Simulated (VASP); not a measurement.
A run of VASP 6.6.1:

INCAR

```
PREC = Accurate
ENCUT = 600
EDIFF = 1E-7
ISMEAR = 0
SIGMA = 0.05
LREAL = False
LASPH = True
NELM = 80
ALGO = Normal
ISIF = 4
LWAVE = False
LCHARG = False
GGA = PE
IBRION = 2
NSW = 60
EDIFFG = -0.01
```

KPOINTS

```
regular mesh
0
Gamma
  6 6 6
```

POSCAR

```
BaTiO3
1.0
    3.9584677695      0.0000000000      0.0000000000
    0.0000000000      3.9584677695      0.0000000000
    0.0000000000      0.0000000000      4.1740130449
Ba Ti O
1 1 3
Direct
    0.0000000000      0.0000000000     -0.0107368002
    0.5000000000      0.5000000000      0.4720555292
    0.5000000000      0.5000000000      0.0408967271
    0.5000000000      0.0000000000      0.5203922720
    0.0000000000      0.5000000000      0.5203922720
```

Potentials or basis: VASP PAW PBE potentials, release 64 (Ba_sv, Ti_sv, O).

Launch:

```bash
$ cat potpaw_PBE.64/Ba_sv/POTCAR potpaw_PBE.64/Ti_sv/POTCAR potpaw_PBE.64/O/POTCAR > POTCAR
$ mpirun -np 1 vasp_std > vasp.out
```

Hardware: 1 thread of Intel(R) Xeon(R) Platinum 8259CL CPU @ 2.50GHz (Skylake/Cascade Lake), on a shared host.

**Question.** Estimate the wall time of this run.

**Answer.** Wall time 6.9 min on 1 thread of Intel(R) Xeon(R) Platinum 8259CL CPU @ 2.50GHz (Skylake/Cascade Lake), with other jobs on the host, peak memory 0.25 GiB. Counts: scf iterations 83, k points 40, ion steps 10.
